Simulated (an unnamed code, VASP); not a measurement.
**Fe in VASP and in the unnamed code**

The input INCAR:

```
PREC = Accurate ; ENCUT = 690
EDIFF = 1E-6 ; ISMEAR = -1
SIGMA = 0.1 ; LREAL = False
LASPH = True ; NELM = 120
ALGO = Normal ; ISIF = 2
LWAVE = False ; LCHARG = False
GGA = RP ; NBANDS = 23
GGA_COMPAT = False
```

Contents of KPOINTS:

```
Automatic mesh
0
Gamma
  12 12 12
```

Contents of POSCAR:

```
Fe
1.0
    0.0000000000      2.4583365409      2.4583365409
    2.4583365409      0.0000000000      2.4583365409
    2.4583365409      2.4583365409      0.0000000000
Fe
2
Direct
    0.1250000000      0.1250000000      0.1250000000
    0.8750000000      0.8750000000      0.8750000000
```

Input for the unnamed code:

```yaml
crystal:
  lattice:
    - [0.0, 2.4583365409, 2.4583365409]
    - [2.4583365409, 0.0, 2.4583365409]
    - [2.4583365409, 2.4583365409, 0.0]
  atoms:
    - { symbol: Fe, position: [0.125, 0.125, 0.125] }
    - { symbol: Fe, position: [0.875, 0.875, 0.875] }
hamiltonian:
  xc: rpbe
  pseudopotentials:
    kind: paw
    paw:
      Fe: "pseudopotentials/Fe.paw"
basis:
  ecutwfc: 420
  fft_grid_basis: typed
kpoints:
  mp_grid: { grid: [12, 12, 12], shift: [0, 0, 0] }
magnetization:
  spin_polarized: false
scf:
  occupations: { method: fermi_dirac, width: 0.1 }
  lower_state_search: "off"
output:
  stress: true
```

Alike in both runs: task single point; functional RPBE; k mesh 12 × 12 × 12; occupations fermi-dirac, width 0.1 eV; no spin polarisation.

|  | VASP | unnamed code |
| --- | --- | --- |
| version | VASP 6.6.1 | unnamed code |
| potentials or method | VASP PAW PBE potentials, release 64 (Fe_sv) | plane waves (420 eV) with PAW, scalar-relativistic |
| plane-wave cutoff (eV) | 690 | 420 |
| valence electrons in the cell | 32 | 32 |

|  | VASP | unnamed code | unnamed code less VASP |
| --- | --- | --- | --- |
| pressure (GPa) | -1.2 | 0.0 | +1.21 |

VASP's potentials were made for PBE, not for RPBE.
